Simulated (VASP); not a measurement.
A run of VASP 6.6.1 is set up as follows.

Contents of INCAR:

```
ALGO = Fast ; EDIFF = 1E-7
ENCUT = 520 ; GGA = PE
ISIF = 2 ; ISMEAR = 0
LASPH = True ; LCHARG = False
LREAL = False ; LWAVE = False
NBANDS = 68 ; NELM = 60
PREC = Accurate ; SIGMA = 0.2
```

The input KPOINTS:

```
k-points
0
Gamma
  3 3 3
```

The input POSCAR:

```
TiTl2Te3
1.0
    3.7857671501     -6.4811818349      0.0258877445
    3.7857671501      6.4811818349      0.0258877445
   -2.5122911643      0.0000000000      7.8216439764
Ti Tl Te
2 4 6
Direct
    0.1714896980      0.8285103020      0.0000000000
    0.8285103020      0.1714896980      0.0000000000
    0.0000000000      0.0000000000      0.5000000000
    0.3538031462      0.6461968538      0.5000000000
    0.6461968538      0.3538031462      0.5000000000
    0.5000000000      0.5000000000      0.0000000000
    0.5705375523      0.9527641689      0.2077667126
    0.0472358311      0.4294624477      0.7922332874
    0.4294624477      0.0472358311      0.7922332874
    0.9527641689      0.5705375523      0.2077667126
    0.1819593459      0.1819593459      0.1873626432
    0.8180406541      0.8180406541      0.8126373568
```

Potentials or basis: VASP PAW PBE potentials, release 64 (Ti_sv, Tl_d, Te).

Run with:

```console
$ cat potpaw_PBE.64/Ti_sv/POTCAR potpaw_PBE.64/Tl_d/POTCAR potpaw_PBE.64/Te/POTCAR > POTCAR
$ mpirun -np 1 vasp_std > vasp.out
```

(1) Estimate the pressure.

(2) Estimate the band gap on the k mesh.

(3) What does it give for the largest force?

## Answers

(1) 0.2 GPa.

(2) 0.12 eV.

(3) 0.070 eV/Å.

Caveat: the smearing spreads over this small gap; spin-orbit coupling is left out, which moves the levels of the heavy elements.

Cost: the PBE single point behind this (12 atoms in its input) took 42 min of wall time on one MPI rank of virtual AMD Turin. The host was shared, so the time is rough.
